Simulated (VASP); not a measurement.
NbP: single point with PBEsol

NbP:

```
Nb P
1.0
     3.08026    0.00000    0.00000
     0.00000    3.08026    0.00000
     0.00000    0.00000    3.08026
Nb P
1 1
Direct
  0.00000 0.00000 0.00000
  0.50000 0.50000 0.50000
```

| Item | Value |
| --- | --- |
| Program | VASP 6.6.1 |
| Task | single point |
| Functional | PBEsol |
| Potentials or basis | VASP PAW PBE potentials, release 64 (Nb_sv, P) |
| Cutoff | 500 eV |
| k mesh | 6 × 6 × 6 |
| Occupations | fermi-dirac, width 0.03 eV |
| Spin | no spin polarisation |
| Dipole correction | no |
| Further INCAR settings | ALGO = Normal; EDIFF = 1e-06; NBANDS = 16 |

- Pressure: -0.2 GPa
- Band gap on the k mesh: zero (bands 9 and 10 overlap by 4.21 eV)

Levels at points of the mesh, in eV from the Fermi level:
```csv
k point,band 6,band 7,band 8,band 9,band 10,band 11,band 12,band 13
"(0.00, 0.00, 0.00)",-3.62,-3.62,-0.01,-0.01,-0.01,1.70,1.70,1.70
"(0.50, 0.00, 0.00)",-7.92,-2.67,-2.67,-2.37,2.25,3.54,4.63,6.54
"(0.50, 0.50, 0.00)",-4.75,-4.75,-3.01,-0.44,-0.44,1.60,2.47,3.83
"(0.50, 0.50, 0.50)",-6.91,-6.91,-6.91,3.48,3.48,3.48,3.99,3.99
```

Run time: 7 s on 1 thread of Intel(R) Xeon(R) Processor (Emerald Rapids), on a shared host, peak memory 0.14 GiB.

Caveat: the PAW data sets were made with another functional, which shifts forces and pressure a little.
